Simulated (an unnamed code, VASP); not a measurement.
## Sn5PbSe6: VASP beside the unnamed code

```
Sn Pb Se
1.0
     4.30482    0.00000    0.00000
     0.00000    6.08926    0.00000
     0.00000    0.00000   12.91732
Sn Pb Se
5 1 6
Direct
  0.00000 0.00000 0.83229
  0.00000 0.00000 0.16772
  0.50000 0.50000 0.33536
  0.00000 0.00000 0.50000
  0.50000 0.50000 0.66465
  0.50000 0.50000 0.00000
  0.00000 0.50000 0.82797
  0.50000 0.00000 0.00000
  0.00000 0.50000 0.17203
  0.50000 0.00000 0.33375
  0.00000 0.50000 0.50000
  0.50000 0.00000 0.66625
```

Alike in both runs: task single point; functional PBE; k mesh 4 × 4 × 2; occupations gaussian, width 0.1 eV; no spin polarisation.

|  | VASP | unnamed code |
| --- | --- | --- |
| version | VASP 6.6.1 | unnamed code |
| potentials or method | VASP PAW PBE potentials, release 64 (Sn_d, Pb_d, Se) | scalar-relativistic, plane waves, PAW |
| plane-wave cutoff (eV) | 500 | 420 |
| valence electrons in the cell | 120 | 180 |

```csv
,VASP,unnamed code,unnamed code less VASP
gap on the k mesh at the Fermi level (eV),0.23,0.24,+0.001
least direct gap on the mesh (eV),0.23,0.24,+0.001
pressure (GPa),-0.3,-0.3,+0.02
"traceless stress, the component that is largest in VASP (GPa)",0.22,0.22,+0.001
rms of the force components (eV/Å),0.006,0.007,+0.0003
```

Atom by atom the forces differ by 0.000 eV/Å (rms over components). The functional is the same, so the differences come from potentials, cutoffs and numerics. VASP's potentials hold 120 valence electrons a cell and the unnamed code's 180, so a difference there can come from the potentials and not from the codes.

Spin-orbit coupling is off throughout.

Run times:

- unnamed code: 7.5 s of wall time on 4 threads of an Intel Xeon Platinum 8375C (Ice Lake), started by `dft run input.yaml --threads 4 --pin off --max-ram 8192MiB --backend cpu --events-out ev --progress --plain --runs-dir out`.

Each run was timed once on a shared host, so it is rough. A time includes anything else that the run computed. The unnamed code was a development build.
